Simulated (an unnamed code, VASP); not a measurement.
One calculation of ZrSi2, two programs

```xyz
3
Lattice="-1.6439 1.6439 4.5852 1.6439 -1.6439 4.5852 1.6439 1.6439 -4.5852" Properties=species:S:1:pos:R:3 pbc="T T T"
Zr    0.0000    0.0000    0.0000
Si    0.0000    0.0000    2.8432
Si    0.0000    0.0000    6.3272
```

Alike in both runs: task single point; functional r2SCAN; k mesh 14 × 14 × 14; occupations gaussian, width 0.05 eV; no spin polarisation.

|  | VASP | unnamed code |
| --- | --- | --- |
| version | VASP 6.6.1 | unnamed code |
| potentials or method | VASP PAW PBE potentials, release 64 (Zr_sv, Si) | scalar-relativistic, plane waves, PAW |
| plane-wave cutoff (eV) | 520 | 500 |
| valence electrons in the cell | 20 | 20 |

|  | VASP | unnamed code | unnamed code less VASP |
| --- | --- | --- | --- |
| gap on the k mesh at the Fermi level (eV) | none | none | - |
| pressure (GPa) | -1.0 | -1.0 | -0.01 |
| traceless stress, the component that is largest in VASP (GPa) | 0.60 | 0.63 | +0.022 |
| rms of the force components (eV/Å) | 0.040 | 0.039 | -0.0005 |

VASP's potentials were made for PBE, not for r2SCAN. Atom by atom the forces differ by 0.001 eV/Å (rms over components). A gap of «none» marks a metal or a gap that the smearing closes. With one functional, cell and mesh, what is left measures potentials, basis and numerics.

Cost of the runs:

- unnamed code: 21 s of wall time on 2 threads of an Arm Neoverse V1, started by `dft run input.yaml --threads 2 --pin off --max-ram 2662MiB --backend cpu --events-out ev --progress --plain --runs-dir out`.

Each run was timed once on a host shared with other jobs, which can slow it. A run may also have computed things that aren't shown. The unnamed code was a development build. These times show the scale of the cost.
